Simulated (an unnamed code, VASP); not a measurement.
CsBe3S3 in VASP and in the unnamed code

File INCAR:

```
SYSTEM = CsBe3S3
ALGO = Normal
EDIFF = 1E-6
EDIFFG = -0.04
ENCUT = 600
GGA = PE
IBRION = 2
ISIF = 3
ISMEAR = 0
LASPH = .True.
LCHARG = .False.
LREAL = .False.
LWAVE = .False.
NELM = 60
NSW = 90
PREC = Accurate
SIGMA = 0.1
```

The input KPOINTS:

```
k-points
0
Gamma
  4 4 4
  0 0 0
```

Contents of POSCAR:

```
CsBe3S3
1.0
    5.4851687200      0.0000000000      0.0000000000
    0.0000000000      5.4851687200      0.0000000000
    0.0000000000      0.0000000000      5.4851687200
Cs Be S
2 6 6
Direct
    0.5000000000      0.5000000000      0.5000000000
    0.0000000000      0.0000000000      0.0000000000
    0.5000000000      0.0000000000      0.7500000000
    0.7500000000      0.5000000000      0.0000000000
    0.0000000000      0.7500000000      0.5000000000
    0.5000000000      0.0000000000      0.2500000000
    0.2500000000      0.5000000000      0.0000000000
    0.0000000000      0.2500000000      0.5000000000
    0.0000000000      0.5000000000      0.7500000000
    0.7500000000      0.0000000000      0.5000000000
    0.5000000000      0.7500000000      0.0000000000
    0.0000000000      0.5000000000      0.2500000000
    0.2500000000      0.0000000000      0.5000000000
    0.5000000000      0.2500000000      0.0000000000
```

Input for the unnamed code:

```yaml
crystal:
  lattice:
    - [5.48516872, 0.0, 0.0]
    - [0.0, 5.48516872, 0.0]
    - [0.0, 0.0, 5.48516872]
  atoms:
    - { symbol: Cs, position: [0.5, 0.5, 0.5] }
    - { symbol: Cs, position: [0.0, 0.0, 0.0] }
    - { symbol: Be, position: [0.5, 0.0, 0.75] }
    - { symbol: Be, position: [0.75, 0.5, 0.0] }
    - { symbol: Be, position: [0.0, 0.75, 0.5] }
    - { symbol: Be, position: [0.5, 0.0, 0.25] }
    - { symbol: Be, position: [0.25, 0.5, 0.0] }
    - { symbol: Be, position: [0.0, 0.25, 0.5] }
    - { symbol: S, position: [0.0, 0.5, 0.75] }
    - { symbol: S, position: [0.75, 0.0, 0.5] }
    - { symbol: S, position: [0.5, 0.75, 0.0] }
    - { symbol: S, position: [0.0, 0.5, 0.25] }
    - { symbol: S, position: [0.25, 0.0, 0.5] }
    - { symbol: S, position: [0.5, 0.25, 0.0] }
basis:
  ecutwfc: 420
kpoints:
  mp_grid: { grid: [4, 4, 4] }
hamiltonian:
  xc: pbe
scf:
  occupations: { method: gaussian, width: 0.1 }
  lower_state_search: "off"
output:
  forces: true
  stress: true
  eigenvalues: true
relax:
  adjacent_minimum: "off"
  f_tol: 0.04
  max_steps: 70
  cell: { stress_tol: 0.4 }
```

Alike in both runs: task relaxation of cell and atoms; functional PBE; k mesh 4 × 4 × 4; occupations gaussian, width 0.1 eV; no spin polarisation.

|  | VASP | unnamed code |
| --- | --- | --- |
| version | VASP 6.6.1 | unnamed code |
| potentials or method | VASP PAW PBE potentials, release 64 (Cs_sv, Be, S), cutoff 600 eV | scalar-relativistic, plane waves, PAW |
| valence electrons in the cell | 66 | 66 |

```csv
,VASP,unnamed code,unnamed code less VASP
"gap on the k mesh at the Fermi level, each at its own relaxed structure (eV)",none,none,-
relaxed volume (Å³/atom),17.26,17.15,-0.111
relaxed length of the cell vector where the two differ most in proportion (Å),6.229,6.216,-0.0133
```

A gap of «none» marks a metal or a gap that the smearing closes.

Spin-orbit coupling is off throughout. Noted on VASP's run: the volume moved by over 15 %.

How long it took:

- unnamed code: 48 s of wall time on 1 thread of an Arm Neoverse V1, started by `dft run input.yaml --threads 1 --pin off --max-ram 2560MiB --backend cpu --events-out ev --progress --plain --runs-dir out`.

Each run was timed once on a shared host, so it is rough. The unnamed code's time covers its whole relaxation, of 6 steps. The unnamed code was a development build.
